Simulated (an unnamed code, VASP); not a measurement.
# Two plane-wave programs on Ag6Te2Rh

```
CELL_PARAMETERS angstrom
3.87660 6.71447 0.00000
-3.87660 6.71447 0.00000
0.00000 0.00000 3.85541
ATOMIC_POSITIONS crystal
Ag 0.24200 0.75800 0.00000
Ag 0.75800 0.00000 0.00000
Ag 0.00000 0.24200 0.00000
Ag 0.60680 0.39320 0.50000
Ag 0.39320 0.00000 0.50000
Ag 0.00000 0.60680 0.50000
Rh 0.00000 0.00000 0.50000
Te 0.33330 0.33340 0.00000
Te 0.66670 0.66660 0.00000
```

Alike in both runs: task single point; functional PBE; k mesh 3 × 3 × 5; occupations fermi-dirac, width 0.0532 eV; no spin polarisation.

|  | VASP | unnamed code |
| --- | --- | --- |
| version | VASP 6.6.1 | unnamed code |
| potentials or method | VASP PAW PBE potentials, release 64 (Ag, Rh_pv, Te) | PAW plane waves |
| plane-wave cutoff (eV) | 520 | 420 |
| valence electrons in the cell | 93 | 163 |

The unnamed code gave:

- gap on the k mesh at the Fermi level (eV): none
- pressure (GPa): -2.6
- traceless stress, the component that is largest in VASP (GPa): 1.29
- rms of the force components (eV/Å): 0.159

What did VASP give for the same quantities?

gap on the k mesh at the Fermi level (eV): none; pressure (GPa): -2.7; traceless stress, the component that is largest in VASP (GPa): 1.28; rms of the force components (eV/Å): 0.158.

Atom by atom the forces differ by 0.001 eV/Å (rms over components). A gap of «none» marks a metal or a gap that the smearing closes. VASP's potentials hold 93 valence electrons a cell and the unnamed code's 163, so a difference there can come from the potentials and not from the codes. The unnamed code's warnings: structure snapped to symmetry.

Spin-orbit coupling is off throughout.
